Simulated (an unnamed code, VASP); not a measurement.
## AlGa3N4 in VASP and in the unnamed code

```
CELL_PARAMETERS angstrom
0.00000 -4.46763 0.00000
0.00000 0.00000 -4.46763
8.93526 -1.11691 1.11691
ATOMIC_POSITIONS crystal
Al 0.79656 0.20344 0.81375
Al 0.92156 0.07844 0.31375
Ga 0.48406 0.01594 0.06375
Ga 0.35906 0.14094 0.56375
Ga 0.98406 0.51594 0.06375
Ga 0.85906 0.64094 0.56375
Ga 0.29656 0.70344 0.81375
Ga 0.42156 0.57844 0.31375
N 0.19715 0.80285 0.19127
N 0.07215 0.92785 0.69127
N 0.70721 0.29279 0.19127
N 0.58221 0.41779 0.69127
N 0.01091 0.47903 0.93623
N 0.13591 0.35403 0.43623
N 0.52097 0.98909 0.93623
N 0.64597 0.86409 0.43623
```

Alike in both runs: task single point; functional PBEsol; k mesh 6 × 6 × 3; occupations gaussian, width 0.05 eV; no spin polarisation.

|  | VASP | unnamed code |
| --- | --- | --- |
| version | VASP 6.6.1 | unnamed code |
| potentials or method | VASP PAW PBE potentials, release 64 (Al, Ga_d, N) | scalar-relativistic, plane waves, PAW |
| plane-wave cutoff (eV) | 520 | 420 |
| valence electrons in the cell | 124 | 124 |

```tsv
	VASP	unnamed code	unnamed code less VASP
gap on the k mesh at the Fermi level (eV)	2.09	1.95	-0.141
least direct gap on the mesh (eV)	2.09	1.95	-0.141
rms of the force components (eV/Å)	30.639	26.464	-4.1744
```

VASP's potentials were made for PBE, not for PBEsol. Atom by atom the forces differ by 4.175 eV/Å (rms over components). The functional is the same, so the differences come from potentials, cutoffs and numerics.

How long it took:

|  | VASP | unnamed code |
| --- | --- | --- |
| wall time | not given | 34 s |
| run on | 1 core | 2 threads |
| processor | virtual AMD Turin | Arm Neoverse V1 |
| launch command | `mpirun -np 1 vasp_std > vasp.out` | `dft run input.yaml --threads 2 --pin off --max-ram 5120MiB --backend cpu --events-out ev --progress --plain --runs-dir out` |

Each time is that of a single run on a shared host, so it is rough. A time includes anything else that the run computed. The unnamed code was a development build. These times show the scale of the cost.
